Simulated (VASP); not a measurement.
# GdO (P-6m2) in VASP: notebook, part 2 of 2

VASP 6.6.1. The steps go on from the part before.

### Step 3. Single point, PBE, collinear spin, ferromagnetic start

This run uses another cell than the first one, of 13.01 Å³/atom, 1.020 times its volume.

INCAR reads:

```
SYSTEM = GdO
PREC = Accurate
ENCUT = 520
EDIFF = 1E-6
ISMEAR = -1
SIGMA = 0.05
LREAL = .False.
LASPH = .True.
NELM = 150
ALGO = Normal
ISIF = 2
LWAVE = .False.
LCHARG = .False.
ISPIN = 2
MAGMOM = 7 0
LORBIT = 11
LMAXMIX = 6
GGA = PE
NBANDS = 23
```

KPOINTS reads:

```
Automatic mesh
0
Gamma
  10 10 9
  0 0 0
```

POSCAR reads:

```
GdO
1.0
    3.1339180589      0.0000000000      0.0000000000
   -1.5669590294      2.7140526465      0.0000000000
    0.0000000000      0.0000000000      3.0585487538
Gd O
1 1
Direct
    0.0000000000      0.0000000000      0.0000000000
    0.6666666667      0.3333333333      0.5000000000
```

Potentials or basis: VASP PAW PBE potentials, release 64 (Gd, O).

Launch:

```sh
$ cat potpaw_PBE.64/Gd/POTCAR potpaw_PBE.64/O/POTCAR > POTCAR
$ mpirun -np 1 vasp_std > vasp.out
```

OUTCAR:

```text
SYSTEM = GdO
   PREC = Accurate
   ENCUT = 520
   EDIFF = 1E-6
   ISMEAR = -1
   LREAL = .False.
   LASPH = .True.
   NELM = 150
   ISIF = 2
   ISPIN = 2
   LORBIT = 11
   GGA = PE

 ion  position               nearest neighbor table
   1  0.000  0.000  0.000-   2 2.37   2 2.37   2 2.37   2 2.37   2 2.37   2 2.37
   2  0.667  0.333  0.500-   1 2.37   1 2.37   1 2.37   1 2.37   1 2.37   1 2.37

  LATTYP: Found a hexagonal cell.
[... 1468 lines left out ...]
  external PRESSURE =     271.6897391 kB  Pullay stress =       0.0000000 kB

 VOLUME and BASIS-vectors are now :
 -----------------------------------------------------------------------------
  energy-cutoff  :      520.00
  volume of cell :       26.01
      direct lattice vectors                 reciprocal lattice vectors
     3.133918059  0.000000000  0.000000000     0.319089389  0.184226345  0.000000000
    -1.566959029  2.714052646  0.000000000     0.000000000  0.368452691  0.000000000
     0.000000000  0.000000000  3.058548754     0.000000000  0.000000000  0.326952447

 POSITION                                       TOTAL-FORCE (eV/Angst)
 -----------------------------------------------------------------------------------
      0.00000      0.00000      0.00000         0.000000      0.000000      0.000000
      1.56696      0.90468      1.52927        -0.000000      0.000000      0.000000
 -----------------------------------------------------------------------------------
    total drift:                               -0.000000      0.000000      0.000000

  FREE ENERGIE OF THE ION-ELECTRON SYSTEM (eV)
  ---------------------------------------------------
  free  energy   TOTEN  =       -21.3673351274 eV

  energy  without entropy=      -21.3532634039  energy(sigma->0) =      -21.36029927

 total charge

# of ion       s       p       d       f       tot
--------------------------------------------------
    1        2.035   5.631   0.742   7.066  15.474
    2        1.562   3.485   0.000   0.000   5.047
--------------------------------------------------
tot          3.597   9.117   0.742   7.066  20.521

 magnetization (x)

# of ion       s       p       d       f       tot
--------------------------------------------------
    1        0.002  -0.065   0.193   6.734   6.863
    2       -0.002  -0.014   0.000   0.000  -0.016
--------------------------------------------------
tot          0.000  -0.079   0.193   6.734   6.848
```

It took 2.2 min on 1 thread of AMD EPYC 7R43 (Zen 3), shared host; peak memory 0.17 GiB.

What came out:

```yaml
Free_energy: -21.3673 eV
Pressure: 27.2 GPa
Net_moment: 7.25 μB per cell
Site_moments: Gd +6.86; O -0.02 μB
Valence_electrons_inside_the_program's_atomic_spheres: Gd 15.47; O 5.05
```

Levels at points of the mesh, in eV from the Fermi level:
Spin up:
```csv
k point,band 14,band 15,band 16,band 17,band 18,band 19
"(0.00, 0.00, 0.00)",-4.25,-3.44,-2.69,0.73,3.50,3.50
"(0.50, 0.00, 0.00)",-4.15,-3.53,-2.14,3.48,5.37,5.42
```
Spin down:
```csv
k point,band 4,band 5,band 6,band 7,band 8,band 9,band 10,band 11,band 12,band 13
"(0.00, 0.00, 0.00)",-19.63,-19.63,-5.28,-5.28,-4.44,-1.51,-0.23,0.82,0.82,0.82
"(0.50, 0.00, 0.00)",-19.47,-18.03,-6.96,-5.90,-4.66,-1.09,0.60,0.64,0.87,0.93
```

Caveat: spin-orbit coupling is left out, which moves the levels of the heavy elements; a cell with one magnetic atom can't hold antiferromagnetic order, which such compounds often take; without U or exact exchange the f levels are misplaced, which can close gaps and shift moments and volumes.

### Step 4. Single point, PBE, collinear spin, ferromagnetic start

This run uses another cell than the first one, of 13.26 Å³/atom, 1.040 times its volume.

INCAR reads:

```
SYSTEM = GdO
PREC = Accurate ; ENCUT = 520
EDIFF = 1E-6 ; ISMEAR = -1
SIGMA = 0.05 ; LREAL = .FALSE.
LASPH = .TRUE. ; NELM = 150
ALGO = Normal ; ISIF = 2
LWAVE = .FALSE. ; LCHARG = .FALSE.
ISPIN = 2 ; MAGMOM = 7 0
LORBIT = 11 ; LMAXMIX = 6
GGA = PE ; NBANDS = 23
```

KPOINTS reads:

```
Automatic mesh
0
G
  10 10 9
  0 0 0
```

POSCAR reads:

```
GdO
1.0
    3.1542687464      0.0000000000      0.0000000000
   -1.5771343732      2.7316768588      0.0000000000
    0.0000000000      0.0000000000      3.0784100166
Gd O
1 1
Direct
    0.0000000000      0.0000000000      0.0000000000
    0.6666666667      0.3333333333      0.5000000000
```

Launch:

```sh
$ cat potpaw_PBE.64/Gd/POTCAR potpaw_PBE.64/O/POTCAR > POTCAR
$ mpirun -np 1 vasp_std > vasp.out
```

Run time: 2.2 min. Hardware: 1 thread of AMD EPYC 7R43 (Zen 3), shared host; peak memory 0.17 GiB.

The run converged. Its results:

| Quantity | Value |
| --- | --- |
| Free energy | -21.4479 eV |
| Pressure | 23.1 GPa |
| Net moment | 7.31 μB per cell |
| Site moments | Gd +6.89; O -0.02 μB |
| Valence electrons inside the program's atomic spheres | Gd 15.45; O 5.04 |

Stress tensor (GPa, compression positive):
```
23.94  0.00  0.00
 0.00 23.94  0.00
 0.00  0.00 21.43
```

Levels at points of the mesh, in eV from the Fermi level:
Spin up:
| k point | band 12 | band 13 | band 14 | band 15 | band 16 | band 17 | band 18 | band 19 | band 20 | band 21 |
| --- | --- | --- | --- | --- | --- | --- | --- | --- | --- | --- |
| (0.00, 0.00, 0.00) | -4.33 | -4.30 | -4.30 | -3.48 | -2.67 | 0.61 | 3.41 | 3.41 | 6.50 | 6.50 |
| (0.50, 0.00, 0.00) | -4.41 | -4.35 | -4.20 | -3.58 | -2.10 | 3.38 | 5.26 | 5.32 | 7.14 | 7.43 |
Spin down:
```tsv
k point	band 4	band 5	band 6	band 7	band 8	band 9	band 10	band 11	band 12	band 13
(0.00, 0.00, 0.00)	-19.67	-19.67	-5.20	-5.20	-4.40	-1.42	-0.22	0.78	0.78	0.78
(0.50, 0.00, 0.00)	-19.53	-18.03	-6.88	-5.79	-4.61	-1.00	0.56	0.60	0.83	0.88
```

Caveat: spin-orbit coupling is left out, which moves the levels of the heavy elements; a cell with one magnetic atom can't hold antiferromagnetic order, which such compounds often take; without U or exact exchange the f levels are misplaced, which can close gaps and shift moments and volumes. The state reached can hang on the start; a lower one may exist.

### Step 5. Single point, PBE, collinear spin, ferromagnetic start

This run uses another cell than the first one, of 13.52 Å³/atom, 1.060 times its volume.

INCAR is that of step 4.

KPOINTS reads:

```
regular mesh
0
G
  10 10 9
  0 0 0
```

POSCAR reads:

```
GdO
1.0
    3.1743601718      0.0000000000      0.0000000000
   -1.5871800859      2.7490765436      0.0000000000
    0.0000000000      0.0000000000      3.0980182523
Gd O
1 1
Direct
    0.0000000000      0.0000000000      0.0000000000
    0.6666666667      0.3333333333      0.5000000000
```

Launch:

```sh
$ cat potpaw_PBE.64/Gd/POTCAR potpaw_PBE.64/O/POTCAR > POTCAR
$ mpirun -np 1 vasp_std > vasp.out
```

Wall time 2.2 min (1 thread of AMD EPYC 7R43 (Zen 3), shared host); peak memory 0.17 GiB.

The run converged. Its results:

```yaml
Free_energy: -21.5159 eV
Pressure: 19.3 GPa
Net_moment: 7.36 μB per cell
Site_moments: Gd +6.92; O -0.02 μB
Valence_electrons_inside_the_program's_atomic_spheres: Gd 15.43; O 5.03
```

Stress tensor (GPa, compression positive):
```
20.18  0.00  0.00
 0.00 20.18  0.00
 0.00  0.00 17.46
```

Levels at points of the mesh, in eV from the Fermi level:
Spin up:
```tsv
k point	band 12	band 13	band 14	band 15	band 16	band 17	band 18	band 19	band 20	band 21
(0.00, 0.00, 0.00)	-4.40	-4.34	-4.34	-3.51	-2.64	0.50	3.34	3.34	6.37	6.37
(0.50, 0.00, 0.00)	-4.47	-4.42	-4.24	-3.61	-2.07	3.29	5.16	5.23	6.92	7.27
```
Spin down:
```tsv
k point	band 5	band 6	band 7	band 8	band 9	band 10	band 11	band 12
(0.00, 0.00, 0.00)	-19.72	-5.11	-5.11	-4.36	-1.33	-0.21	0.73	0.73
(0.50, 0.00, 0.00)	-18.03	-6.79	-5.69	-4.56	-0.90	0.53	0.56	0.79
```

Caveat: spin-orbit coupling is left out, which moves the levels of the heavy elements; a cell with one magnetic atom can't hold antiferromagnetic order, which such compounds often take; without U or exact exchange the f levels are misplaced, which can close gaps and shift moments and volumes. The state reached can hang on the start; a lower one may exist.

### Step 6. Single point, PBE, collinear spin, ferromagnetic start

INCAR reads:

```
PREC     = Accurate       # precision mode
ENCUT    = 520            # plane-wave cutoff, eV
EDIFF    = 1E-6           # SCF threshold, eV
ISMEAR   = -1             # smearing method
SIGMA    = 0.05           # smearing width, eV
LREAL    = False          # projectors in reciprocal space
LASPH    = True           # aspherical terms in the spheres
NELM     = 150            # most SCF steps
ALGO     = Normal         # electronic algorithm
ISIF     = 2              # what is computed and relaxed
LWAVE    = False          # write WAVECAR
LCHARG   = False          # write CHGCAR
ISPIN    = 2              # spin polarisation
MAGMOM   = 7 0            # initial moments
LORBIT   = 11             # projections on sites
LMAXMIX  = 6              # l up to which the mixer works
GGA      = PE             # functional
NBANDS   = 23             # bands
```

KPOINTS reads:

```
Automatic mesh
0
Gamma
  10 10 9
```

POSCAR reads:

```
GdO
1.0
    3.1132995800      0.0000000000      0.0000000000
   -1.5566497900      2.6961965200      0.0000000000
    0.0000000000      0.0000000000      3.0384261400
Gd O
1 1
Direct
    0.0000000000      0.0000000000      0.0000000000
    0.6666666667      0.3333333333      0.5000000000
```

Potentials or basis: VASP PAW PBE potentials, release 64 (Gd, O).

Launch:

```sh
$ cat potpaw_PBE.64/Gd/POTCAR potpaw_PBE.64/O/POTCAR > POTCAR
$ mpirun -np 1 vasp_std > vasp.out
```

Run time: 1.8 min. Hardware: 1 thread of AMD EPYC 9R45 (Zen 5), shared host; peak memory 0.17 GiB.

It converged, with:

```yaml
Free_energy: -21.2729 eV
Pressure: 31.7 GPa
Net_moment: 7.18 μB per cell
Site_moments: Gd +6.83; O -0.02 μB
Valence_electrons_inside_the_program's_atomic_spheres: Gd 15.50; O 5.06
```

Stress tensor (GPa, compression positive):
```
32.38  0.00  0.00
 0.00 32.38  0.00
 0.00  0.00 30.46
```

Levels at points of the mesh, in eV from the Fermi level:
Spin up:
```csv
k point,band 13,band 14,band 15,band 16,band 17,band 18,band 19,band 20
"(0.00, 0.00, 0.00)",-4.20,-4.18,-3.38,-2.71,0.87,3.59,3.59,6.78
"(0.50, 0.00, 0.00)",-4.20,-4.09,-3.48,-2.16,3.58,5.49,5.53,7.62
```
Spin down:
```csv
k point,band 5,band 6,band 7,band 8,band 9,band 10,band 11,band 12
"(0.00, 0.00, 0.00)",-19.59,-5.37,-5.37,-4.48,-1.61,-0.25,0.87,0.87
"(0.50, 0.00, 0.00)",-18.02,-7.05,-6.01,-4.71,-1.19,0.63,0.68,0.92
```

Caveat: spin-orbit coupling is left out, which moves the levels of the heavy elements; a cell with one magnetic atom can't hold antiferromagnetic order, which such compounds often take; without U or exact exchange the f levels are misplaced, which can close gaps and shift moments and volumes. The state reached can hang on the start; a lower one may exist.

### Step 7. Overview

| cell | gap on the mesh (eV) | pressure (GPa) | moment (μB) |
| --- | --- | --- | --- |
| a = 3.113, b = 3.113, c = 3.038 Å, angles 90.0, 90.0, 120.0°, 2 atoms | none | 31.7 | 7.18 |
| a = 3.134, b = 3.134, c = 3.059 Å, angles 90.0, 90.0, 120.0°, 2 atoms | none | 27.2 | 7.25 |
| a = 3.154, b = 3.154, c = 3.078 Å, angles 90.0, 90.0, 120.0°, 2 atoms | none | 23.1 | 7.31 |
| a = 3.174, b = 3.174, c = 3.098 Å, angles 90.0, 90.0, 120.0°, 2 atoms | none | 19.3 | 7.36 |

Alike in all rows: task single point; level PBE; potentials or basis VASP PAW PBE potentials, release 64 (Gd, O); spin collinear, ferromagnetic start; k mesh 10 × 10 × 9; cutoff (eV) 520; smearing fermi-dirac 0.05 eV.

Caveats: spin-orbit coupling is left out, which moves the levels of the heavy elements; a cell with one magnetic atom can't hold antiferromagnetic order, which such compounds often take; without U or exact exchange the f levels are misplaced, which can close gaps and shift moments and volumes.

Total energies depend on the potentials used, so only differences within one code and one set of settings carry meaning.
